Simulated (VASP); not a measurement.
Br: relaxation of cell and atoms with PBEsol

The system is Br.

```
Br
1.0
     3.41384    0.00000    0.00000
    -1.70692    2.95648    0.00000
     0.00000    0.00000    3.18981
Br
1
Cartesian
  0.0000 0.0000 0.0000
```

```
Program                : VASP 6.6.1
Task                   : relaxation of cell and atoms
Functional             : PBEsol
Potentials or basis    : VASP PAW PBE potentials, release 64 (Br)
Cutoff                 : 600 eV
k mesh                 : 6 × 6 × 6
Occupations            : gaussian, width 0.1 eV
Spin                   : no spin polarisation
Dipole correction      : no
Further INCAR settings : ALGO = Normal; EDIFF = 1e-06; IBRION = 2; EDIFFG = -0.04; NSW = 90; ISIF = 3
```

```json
{"Relaxed volume": "25.64 Å³/atom", "Relaxed cell": "a = 3.172 Å, b = 3.172 Å, c = 2.943 Å, α = 90.00°, β = 90.00°, γ = 120.00°", "Space group after relaxing (to 0.1 Å)": "P6/mmm (No. 191)", "Energy gained by relaxing": "134.2 meV/atom", "Ionic steps": "6", "Pressure after relaxing": "0.1 GPa", "Band gap on the k mesh": "zero (an odd number of electrons rules out a gap without spin polarisation)"}
```

Stress tensor (GPa, compression positive):
```
 0.14  0.00  0.00
 0.00  0.14  0.00
 0.00  0.00 -0.10
```

Step by step:
```tsv
step	energy change (eV)	largest force (eV/Å)	pressure (GPa)	volume (Å³)
1	0.0000	0.0000	-5.07	32.19
2	-0.1181	0.0000	-2.45	27.68
3	-0.1330	0.0000	-0.32	26.04
4	-0.1332	0.0000	-0.03	25.86
5	-0.1336	0.0000	-0.02	25.80
6	-0.1342	0.0000	0.06	25.64
```

Final structure:
```
CELL_PARAMETERS angstrom
3.17194 0.00000 0.00000
-1.58597 2.74698 0.00000
0.00000 0.00000 2.94308
ATOMIC_POSITIONS crystal
Br 0.00000 0.00000 0.00000
```

Levels at points of the mesh, in eV from the Fermi level:
```csv
k point,band 1,band 2,band 3,band 4,band 5,band 6,band 7
"(0.00, 0.00, 0.00)",-15.92,0.52,0.52,0.58,7.32,9.15,12.27
"(0.50, 0.00, 0.00)",-14.50,-5.22,-0.86,1.53,7.17,11.36,14.09
"(0.00, 0.00, 0.50)",-14.65,-5.48,1.32,1.32,10.83,12.62,14.10
"(0.50, 0.00, 0.50)",-13.30,-3.90,-3.85,0.08,5.27,9.55,12.32
```

Wall time 17 s on 1 thread of Intel(R) Xeon(R) Platinum 8488C (Sapphire Rapids), with other jobs on the host, peak memory 0.16 GiB.

Caveat: the volume moved by over 15 % at a fixed basis, so the end points are rough; the PAW data sets were made with another functional, which shifts forces and pressure a little; an odd number of electrons without spin polarisation forces a metal; a magnetic or distorted state may lie lower.
